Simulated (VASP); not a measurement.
# GaSb in VASP: further runs

Runs on GaSb. Level: PBE+D3(BJ). Tasks: single point.

Everything below comes from runs of VASP 6.6.1. Logs are shortened: lines on timing, memory, paths and dates and some standing lists are left out, and cuts for length are marked.

## Step 1: The cell of the first run

The cell holds a slab with vacuum, 4 atoms: a = 4.349 Å, b = 4.349 Å, c = 18.910 Å, α = 90.00°, β = 90.00°, γ = 120.00°.

## Step 2: Single point, PBE+D3(BJ) (layers slid over each other)

Input file INCAR:

```
ALGO = Normal
DIPOL = 0.5 0.5 0.392
EDIFF = 1E-6
ENCUT = 400
GGA = PE
GGA_COMPAT = F
IDIPOL = 3
ISIF = 2
ISMEAR = 0
IVDW = 12
LASPH = T
LCHARG = F
LDIPOL = T
LREAL = F
LWAVE = F
NBANDS = 26
NELM = 120
NELMDL = -8
PREC = Accurate
SIGMA = 0.05
```

Input file KPOINTS:

```
k-points
0
Gamma
  6 6 1
```

Input file POSCAR:

```
GaSb
1.0
    4.3491655207      0.0000000000      0.0000000000
   -2.1745827604      3.7664878262      0.0000000000
    0.0000000000      0.0000000000     18.9102906451
Ga Sb
2 2
Direct
    0.3333333333      0.6666666667      0.2752546442
    1.5555555556      0.7777777778      0.5452211623
    0.6666666667      0.3333333333      0.2379656709
    1.2222222222      1.1111111111      0.5079321890
```

Potentials or basis: VASP PAW PBE potentials, release 64 (Ga_d, Sb).

Started as:

```
$ cat potpaw_PBE.64/Ga_d/POTCAR potpaw_PBE.64/Sb/POTCAR > POTCAR
$ mpirun -np 1 vasp_std > vasp.out
```

OUTCAR:

```text
EDIFF = 1E-6
   ENCUT = 400
   GGA = PE
   ISIF = 2
   ISMEAR = 0
   IVDW = 12
   LASPH = T
   LREAL = F
   NELM = 120
   NELMDL = -8
   PREC = Accurate
 IVDW          = 12

 ion  position               nearest neighbor table
   1  0.333  0.667  0.275-   3 2.61   3 2.61   3 2.61
   2  0.556  0.778  0.545-   4 2.61   4 2.61   4 2.61
   3  0.667  0.333  0.238-   1 2.61   1 2.61   1 2.61
   4  0.222  0.111  0.508-   2 2.61   2 2.61   2 2.61

  LATTYP: Found a hexagonal cell.
 ALAT       =     4.3491655207
 C/A-ratio  =     4.3480273526

  Lattice vectors:

 A1 = (   4.3491655207,   0.0000000000,   0.0000000000)
 A2 = (  -2.1745827604,   3.7664878262,   0.0000000000)
 A3 = (   0.0000000000,   0.0000000000,  18.9102906451)

Analysis of symmetry for initial positions (statically):
=====================================================================
 Subroutine PRICEL returns:
 Original cell was already a primitive cell.

 Routine SETGRP: Setting up the symmetry group for a
 hexagonal supercell.

 Subroutine GETGRP returns: Found  2 space group operations
 (whereof  2 operations were pure point group operations)
 out of a pool of 24 trial point group operations.

The static configuration has the point symmetry C_1h.

Analysis of symmetry for dynamics (positions and initial velocities):
=====================================================================
 Subroutine PRICEL returns:
 Original cell was already a primitive cell.

 Routine SETGRP: Setting up the symmetry group for a
 hexagonal supercell.

 Subroutine GETGRP returns: Found  2 space group operations
 (whereof  2 operations were pure point group operations)
 out of a pool of 24 trial point group operations.

The dynamic configuration has the point symmetry C_1h.

 Subroutine INISYM returns: Found  2 space group operations
 (whereof  2 operations are pure point group operations),
 and found     1 'primitive' translations

----------------------------------------------------------------------------------------

                                     Primitive cell

  volume of cell :     309.7710

  direct lattice vectors                    reciprocal lattice vectors
     4.349165521  0.000000000  0.000000000     0.229929166  0.132749666  0.000000000
    -2.174582760  3.766487826  0.000000000     0.000000000  0.265499332  0.000000000
     0.000000000  0.000000000 18.910290645     0.000000000  0.000000000  0.052881260

  length of vectors
     4.349165521  4.349165521 18.910290645     0.265499332  0.265499332  0.052881260

  position of ions in fractional coordinates (direct lattice)
     0.333333333  0.666666667  0.275254644
     0.555555556  0.777777778  0.545221162
     0.666666667  0.333333333  0.237965671
     0.222222222  0.111111111  0.507932189

  ion indices of the primitive-cell ions
   primitive index   ion index
                 1           1
                 2           2
                 3           3
                 4           4

----------------------------------------------------------------------------------------

 KPOINTS: k-points

Automatic generation of k-mesh.
 Grid dimensions read from file:
 generate k-points for:    6    6    1

 Generating k-lattice:

  Cartesian coordinates                     Fractional coordinates (reciprocal lattice)
     0.038321528  0.022124944  0.000000000     0.166666667 -0.000000000  0.000000000
     0.000000000  0.044249889  0.000000000     0.000000000  0.166666667  0.000000000
     0.000000000  0.000000000  0.052881260     0.000000000  0.000000000  1.000000000

  Length of vectors
     0.044249889  0.044249889  0.052881260

  Shift w.r.t. Gamma in fractional coordinates (k-lattice)
     0.000000000  0.000000000  0.000000000

 Subroutine IBZKPT returns following result:
 ===========================================

 Found     13 irreducible k-points:

 Following reciprocal coordinates:
            Coordinates               Weight
  0.000000  0.000000  0.000000      1.000000
  0.166667 -0.000000  0.000000      2.000000
  0.000000  0.166667  0.000000      4.000000
  0.333333 -0.000000  0.000000      2.000000
  0.000000  0.333333  0.000000      4.000000
  0.500000 -0.000000  0.000000      1.000000
  0.000000  0.500000  0.000000      2.000000
  0.166667  0.166667  0.000000      4.000000
 -0.166667  0.333333  0.000000      2.000000
  0.333333  0.166667  0.000000      4.000000
 -0.166667  0.500000  0.000000      4.000000
  0.500000  0.333333  0.000000      4.000000
  0.333333  0.333333  0.000000      2.000000
   k-points           NKPTS =     13   k-points in BZ     NKDIM =     13   number of bands    NBANDS=     26
   number of dos      NEDOS =    301   number of ions     NIONS =      4
   total plane-waves  NPLWV =  98784
   dimension x,y,z NGX =    28 NGY =   28 NGZ =  126
   dimension x,y,z NGXF=    56 NGYF=   56 NGZF=  252
   ions per type =               2   2
   NGX,Y,Z   is equivalent  to a cutoff of  10.70, 10.70, 11.08 a.u.
   NGXF,Y,Z  is equivalent  to a cutoff of  21.41, 21.41, 22.15 a.u.
 SYSTEM =  unknown system
   PREC   = accura    normal or accurate (medium, high low for compatibility)
   ISTART =      0    job   : 0-new  1-cont  2-samecut
   ICHARG =      2    charge: 1-file 2-atom 10-const
   ISPIN  =      1    spin polarized calculation?
   LNONCOLLINEAR =      F non collinear calculations
   LSORBIT =      F    spin-orbit coupling
   LASPH  =      T    aspherical Exc in radial PAW
   ENCUT  =  400.0 eV  29.40 Ry    5.42 a.u.   7.09  7.09 30.84*2*pi/ulx,y,z
   NELM   =    120;   NELMIN=  2; NELMDL= -8     # of ELM steps
   EDIFF  = 0.1E-05   stopping-criterion for ELM
   LREAL  =      F    real-space projection
   EDIFFG = 0.1E-04   stopping-criterion for IOM
   NSW    =      0    number of steps for IOM
   IBRION =     -1    ionic relax: 0-MD 1-quasi-New 2-CG
   NFREE  =      0    steps in history (QN), initial steepest desc. (CG)
   ISIF   =      2    stress and relaxation
   ISYM   =      2    0-nonsym 1-usesym 2-fastsym
   POTIM  = 0.5000    time-step for ionic-motion
   TEBEG  =    0.0;   TEEND  =   0.0 temperature during run
   PSTRESS=    0.0 pullay stress
   NELECT =      36.0000    total number of electrons
   NUPDOWN=      -1.0000    fix difference up-down
   EMIN   =  10.00;   EMAX   =-10.00  energy-range for DOS
   EFERMI =   0.00;   METHOD = LEGACY
   ISMEAR =     0;   SIGMA  =   0.05  broadening in eV -4-tet -1-fermi 0-gaus
   EFERMI_NEDOS =   21; number of points for ismear=-14 and -15
   IALGO  =     38    algorithm
   IMIX   =      4    mixing-type and parameters
     AMIX     =   0.40;   BMIX     =  1.00
     AMIX_MAG =   1.60;   BMIX_MAG =  1.00
  volume/ion in A,a.u.               =      77.44       522.61
  Fermi-wavevector in a.u.,A,eV,Ry     =   0.798906  1.509713  8.683919  0.638250
  Thomas-Fermi vector in A             =   1.905907
   LORBIT       =      0    0 simple, 1 ext, 2 COOP (PROOUT), +10 PAW based schemes
   GGA     = PE    functional components
   LHFCALC =     F    Hartree Fock is set to
   AEXX    =    0.0000 exact exchange contribution
   IVDW    =    12    specifies the selected vdW correction
   LEPSILON=     F    determine dielectric tensor
   LRPA    =     F    only Hartree local field effects (RPA)
 non-spin polarized calculation
 Gauss-broadening in eV      SIGMA  =   0.05
  energy-cutoff  :      400.00
  volume of cell :      309.77
 maximum number of plane-waves:      5661
   NGX = 15   NGY = 15   NGZ = 61

 number of electron      36.0000002 magnetization

 dipolmoment           0.000000      0.000000     -0.088979 electrons x Angstroem

 Free energy of the ion-electron system (eV)
  ---------------------------------------------------
  ext. energy  EPLUGINS =         0.00000000
  ---------------------------------------------------
  free energy    TOTEN  =       -13.18070631 eV

  energy without entropy =      -13.18070631  energy(sigma->0) =      -13.18070631

 E-fermi :  -1.0520     XC(G=0):  -4.3137

 val. band max:       -1.2706884331   @ k =   0.0000   0.0000   0.0000
 cond. band min:      -0.8376324349   @ k =   0.0000   0.0000   0.0000
 fundamental gap:      0.4330559983
 Fermi energy:        -1.0520052200

 k-point     1 :       0.0000    0.0000    0.0000
  band No.  band energies     occupation
      1     -16.3340      2.00000
      2     -16.2790      2.00000
      3     -16.2789      2.00000
      4     -16.2147      2.00000
      5     -16.2146      2.00000
      6     -15.8544      2.00000
[... 18 lines left out ...]
     25       2.9429      0.00000
     26       2.9452      0.00000

 k-point     2 :       0.1667   -0.0000    0.0000
  band No.  band energies     occupation
      1     -16.3296      2.00000
      2     -16.2829      2.00000
      3     -16.2791      2.00000
      4     -16.2171      2.00000
      5     -16.2105      2.00000
      6     -15.8500      2.00000
[... 18 lines left out ...]
     25       3.3364      0.00000
     26       3.3717      0.00000

 k-point     3 :       0.0000    0.1667    0.0000
  band No.  band energies     occupation
      1     -16.3295      2.00000
      2     -16.2829      2.00000
      3     -16.2791      2.00000
      4     -16.2172      2.00000
      5     -16.2104      2.00000
      6     -15.8500      2.00000
[... 253 lines left out ...]
 k-point    12 :       0.5000    0.3333    0.0000
  band No.  band energies     occupation
      1     -16.3137      2.00000
      2     -16.2960      2.00000
      3     -16.2807      2.00000
      4     -16.2239      2.00000
      5     -16.1985      2.00000
      6     -15.8341      2.00000
[... 18 lines left out ...]
     25       4.1131      0.00000
     26       4.9018      0.00000

 k-point    13 :       0.3333    0.3333    0.0000
  band No.  band energies     occupation
      1     -16.3068      2.00000
      2     -16.3012      2.00000
      3     -16.2819      2.00000
      4     -16.2243      2.00000
      5     -16.1977      2.00000
      6     -15.8273      2.00000
[... 18 lines left out ...]
     25       4.6827      0.00000
     26       4.9506      0.00000

------------------------ aborting loop because EDIFF is reached ----------------------------------------

 vacuum level on the upper side and lower side of the slab       (xc-potential included)        -0.487         0.463

 Edisp (eV)   -0.70123

 E8    (eV) :    -0.3353

  FORCE on cell =-STRESS in cart. coord.  units (eV):
  Direction    XX          YY          ZZ          XY          YZ          ZX
  --------------------------------------------------------------------------------------
  -------------------------------------------------------------------------------------
  Total      -0.14493    -0.15815    -0.66482     0.01144    -0.01533    -0.02656
  in kB      -0.74961    -0.81796    -3.43856     0.05919    -0.07930    -0.13736
  external pressure =       -1.67 kB  Pullay stress =        0.00 kB

 VOLUME and BASIS-vectors are now :
 -----------------------------------------------------------------------------
  energy-cutoff  :      400.00
  volume of cell :      309.77
      direct lattice vectors                 reciprocal lattice vectors
     4.349165521  0.000000000  0.000000000     0.229929166  0.132749666  0.000000000
    -2.174582760  3.766487826  0.000000000     0.000000000  0.265499332  0.000000000
     0.000000000  0.000000000 18.910290645     0.000000000  0.000000000  0.052881260

 POSITION                                       TOTAL-FORCE (eV/Angst)
 -----------------------------------------------------------------------------------
     -0.00000      2.51099      5.20515        -0.004847     -0.002798      0.098294
      0.72486      2.92949     10.31029         0.005750      0.003320      0.003427
      2.17458      1.25550      4.50000         0.010417      0.006014      0.020462
      0.72486      0.41850      9.60515        -0.011320     -0.006536     -0.122182
 -----------------------------------------------------------------------------------
    total drift:                               -0.000514     -0.000297      0.001025

  FREE ENERGIE OF THE ION-ELECTRON SYSTEM (eV)
  ---------------------------------------------------
  free  energy   TOTEN  =       -13.8819344198 eV

  energy  without entropy=      -13.8819344198  energy(sigma->0) =      -13.88193442

 vacuum level on the upper side and lower side of the slab         2.867         3.849
```

It took 1.9 min on 1 thread of Intel Xeon 8481C, shared host; peak memory 0.32 GiB.

What came out:

* Free energy: -13.8819 eV
* Largest force: 0.123 eV/Å
* Band gap on the k mesh: 0.43 eV
* Dispersion energy per atom: -0.175 eV

Forces on the atoms (eV/Å):
```
Ga  -0.005 -0.003  0.098
Ga   0.006  0.003  0.003
Sb   0.010  0.006  0.020
Sb  -0.011 -0.007 -0.122
```

Levels at points of the mesh, in eV from the valence-band top:
| k point | band 16 | band 17 | band 18 | band 19 | band 20 | band 21 |
| --- | --- | --- | --- | --- | --- | --- |
| (0.00, 0.00, 0.00) | -0.48 | 0.00 | 0.00 | 0.43 | 0.92 | 2.35 |
| (0.50, 0.00, 0.00) | -1.34 | -1.12 | -0.56 | 0.75 | 1.30 | 1.83 |
| (0.00, 0.50, 0.00) | -1.34 | -1.09 | -0.60 | 0.81 | 1.26 | 1.83 |

Caveat: the cell differs from its parent crystal (layers slid over each other); semilocal functionals underestimate gaps, and a narrow one can read as zero; spin-orbit coupling is left out, which moves the levels of the heavy elements.

## Step 3: Single point, PBE+D3(BJ) (layers slid over each other)

Input file INCAR:

```
PREC = Accurate ; ENCUT = 400
EDIFF = 1E-6 ; ISMEAR = 0
SIGMA = 0.05 ; LREAL = False
LASPH = True ; NELM = 120
ALGO = Normal ; ISIF = 2
LWAVE = False ; LCHARG = True
LDIPOL = True ; IDIPOL = 3
DIPOL = 0.5 0.5 0.392 ; GGA = PE
IVDW = 12 ; LELF = True
LVHAR = True ; LVACPOTAV = True
NBANDS = 26 ; GGA_COMPAT = False
NELMDL = -8
```

Input file KPOINTS:

```
regular mesh
0
Gamma
  6 6 1
```

Input file POSCAR:

```
GaSb
1.0
    4.3491655207      0.0000000000      0.0000000000
   -2.1745827604      3.7664878262      0.0000000000
    0.0000000000      0.0000000000     18.9102906451
Ga Sb
2 2
Direct
    0.3333333333      0.6666666667      0.2752546442
    0.7777777778      0.5555555556      0.5452211623
    0.6666666667      0.3333333333      0.2379656709
    0.4444444444      0.8888888889      0.5079321890
```

Potentials or basis: VASP PAW PBE potentials, release 64 (Ga_d, Sb).

Started as:

```
$ cat potpaw_PBE.64/Ga_d/POTCAR potpaw_PBE.64/Sb/POTCAR > POTCAR
$ mpirun -np 1 vasp_std > vasp.out
```

Run time: 2.1 min. Hardware: 1 thread of Intel Xeon 8481C, shared host; peak memory 0.33 GiB.

The run converged. Its results:

```
Free energy                : -13.8868 eV
Largest force              : 0.125 eV/Å
Band gap on the k mesh     : 0.31 eV
Dispersion energy per atom : -0.175 eV
```

Forces in eV/Å, atoms in the order of the input:
```
Ga   0.000  0.005  0.116
Ga   0.000  0.005 -0.002
Sb   0.000  0.006  0.010
Sb   0.000 -0.016 -0.124
```

Levels at points of the mesh, in eV from the valence-band top:
| k point | band 15 | band 16 | band 17 | band 18 | band 19 | band 20 | band 21 | band 22 |
| --- | --- | --- | --- | --- | --- | --- | --- | --- |
| (0.00, 0.00, 0.00) | -0.62 | -0.62 | 0.00 | 0.00 | 0.31 | 0.92 | 2.22 | 3.50 |
| (0.50, 0.00, 0.00) | -1.95 | -1.34 | -1.27 | -0.52 | 0.58 | 1.35 | 1.69 | 2.34 |
| (0.00, 0.50, 0.00) | -1.95 | -1.34 | -1.25 | -0.59 | 0.65 | 1.32 | 1.69 | 2.33 |

Caveat: the cell differs from its parent crystal (layers slid over each other); semilocal functionals underestimate gaps, and a narrow one can read as zero; spin-orbit coupling is left out, which moves the levels of the heavy elements.

## Step 4: Single point, PBE+D3(BJ) (layers slid over each other)

Input file INCAR:

```
ALGO = Normal ; DIPOL = 0.5 0.5 0.392
EDIFF = 1E-6 ; ENCUT = 400
GGA = PE ; GGA_COMPAT = False
IDIPOL = 3 ; ISIF = 2
ISMEAR = 0 ; IVDW = 12
LASPH = True ; LCHARG = False
LDIPOL = True ; LREAL = False
LWAVE = False ; NBANDS = 26
NELM = 120 ; NELMDL = -8
PREC = Accurate ; SIGMA = 0.05
```

Input file KPOINTS:

```
k-points
0
Gamma
  6 6 1
```

Input file POSCAR:

```
GaSb
1.0
    4.3491655207      0.0000000000      0.0000000000
   -2.1745827604      3.7664878262      0.0000000000
    0.0000000000      0.0000000000     18.9102906451
Ga Sb
2 2
Direct
    0.3333333333      0.6666666667      0.2752546442
    1.1111111111      0.5555555556      0.5452211623
    0.6666666667      0.3333333333      0.2379656709
    0.7777777778      0.8888888889      0.5079321890
```

Started as:

```
$ cat potpaw_PBE.64/Ga_d/POTCAR potpaw_PBE.64/Sb/POTCAR > POTCAR
$ mpirun -np 1 vasp_std > vasp.out
```

Wall time 1.8 min (1 thread of Intel Xeon 8481C, shared host); peak memory 0.32 GiB.

Results (log left out):

```
Free energy                : -13.8846 eV
Largest force              : 0.124 eV/Å
Band gap on the k mesh     : 0.40 eV
Dispersion energy per atom : -0.175 eV
```

Forces on the atoms (eV/Å):
```
Ga   0.008  0.005  0.104
Ga  -0.004 -0.002  0.000
Sb  -0.005 -0.003  0.020
Sb   0.001  0.000 -0.124
```

Levels at points of the mesh, in eV from the valence-band top:
```csv
k point,band 15,band 16,band 17,band 18,band 19,band 20,band 21,band 22
"(0.00, 0.00, 0.00)",-0.52,-0.52,0.00,0.00,0.40,0.92,2.32,3.51
"(0.50, 0.00, 0.00)",-1.86,-1.34,-1.14,-0.58,0.74,1.28,1.80,2.31
"(0.00, 0.50, 0.00)",-1.86,-1.34,-1.14,-0.59,0.75,1.29,1.79,2.33
```

Caveat: the cell differs from its parent crystal (layers slid over each other); semilocal functionals underestimate gaps, and a narrow one can read as zero; spin-orbit coupling is left out, which moves the levels of the heavy elements.

## Step 5: Summary

| cell | gap on the mesh (eV) | largest force (eV/Å) |
| --- | --- | --- |
| as given, atomic positions A | 0.43 | 0.12 |
| as given, atomic positions B | 0.31 | 0.13 |
| as given, atomic positions C | 0.40 | 0.12 |

Alike in all rows: task single point; level PBE+D3(BJ); potentials or basis VASP PAW PBE potentials, release 64 (Ga_d, Sb); no spin polarisation; k mesh 6 × 6 × 1; cutoff (eV) 400; smearing gaussian 0.05 eV.

Caveats: semilocal functionals underestimate gaps, and a narrow one can read as zero; spin-orbit coupling is left out, which moves the levels of the heavy elements.

Total energies depend on the potentials used, so only differences within one code and one set of settings carry meaning.
